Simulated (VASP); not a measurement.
Write the native input for VASP 6.6.1 that does the following.

| Property | Result |
| --- | --- |
| Task | single point |
| Functional | PBE |
| Potentials or basis | VASP PAW PBE potentials, release 64 (K_sv, Tm, I) |
| Cutoff | 690 eV |
| k mesh | 2 × 2 × 2 |
| Occupations | gaussian, width 0.15 eV |
| Spin | no spin polarisation |
| Dipole correction | no |
| Second try | not_converged |
| Further INCAR settings | ALGO = All; EDIFF = 1e-06; NBANDS = 39 |

The structure of KTmI4 lies in POSCAR:

```
KTmI4
1.0
    9.3379913508     -0.0000000039      0.0000000000
   -4.6689956720      8.0869377321      0.0000000000
    0.0000000000      0.0000000000      4.2881233852
K Tm I
1 1 4
Direct
    0.0000000000      0.0000000000      0.0000000000
    0.3333333333      0.6666666667      0.0000000000
    0.6666666667      0.3333333333      0.0000000000
    0.4704349469      0.9408698938      0.5000000000
    0.0591301062      0.5295650531      0.5000000000
    0.4704349469      0.5295650531      0.5000000000
```

The cell was generated, and may not be a known phase.

One way to write it, as run:

INCAR

```
  ALGO = All
  EDIFF = 1E-6
  ENCUT = 690
  GGA = PE
  GGA_COMPAT = F
  ISEARCH = 1
  ISIF = 2
  ISMEAR = 0
  KPAR = 2
  LASPH = T
  LCHARG = F
  LMAXMIX = 6
  LREAL = F
  LWAVE = F
  NBANDS = 39
  NELM = 300
  PREC = Accurate
  SIGMA = 0.15
```

KPOINTS

```
k-points
0
Gamma
  2 2 2
```

Potentials or basis: VASP PAW PBE potentials, release 64 (K_sv, Tm, I).

Command:

```sh
$ cat potpaw_PBE.64/K_sv/POTCAR potpaw_PBE.64/Tm/POTCAR potpaw_PBE.64/I/POTCAR > POTCAR
$ mpirun -np 4 vasp_std > vasp.out
```

It gave:

| Item | Value |
| --- | --- |
| Pressure | 0.9 GPa |
| Largest force | 0.342 eV/Å |
| Band gap on the k mesh | zero (bands 30 and 31 overlap by 0.13 eV) |

Caveat: the k points lie up to 0.73 Å⁻¹ apart; spin-orbit coupling is left out, which moves the levels of the heavy elements; the run has no spin polarisation; semilocal functionals describe open f shells poorly, which spoils levels, moments and volumes.

Run time: 13 min on 4 MPI ranks on Intel(R) Xeon(R) Platinum 8488C (Sapphire Rapids), on a shared host, peak memory 0.42 GiB a rank.
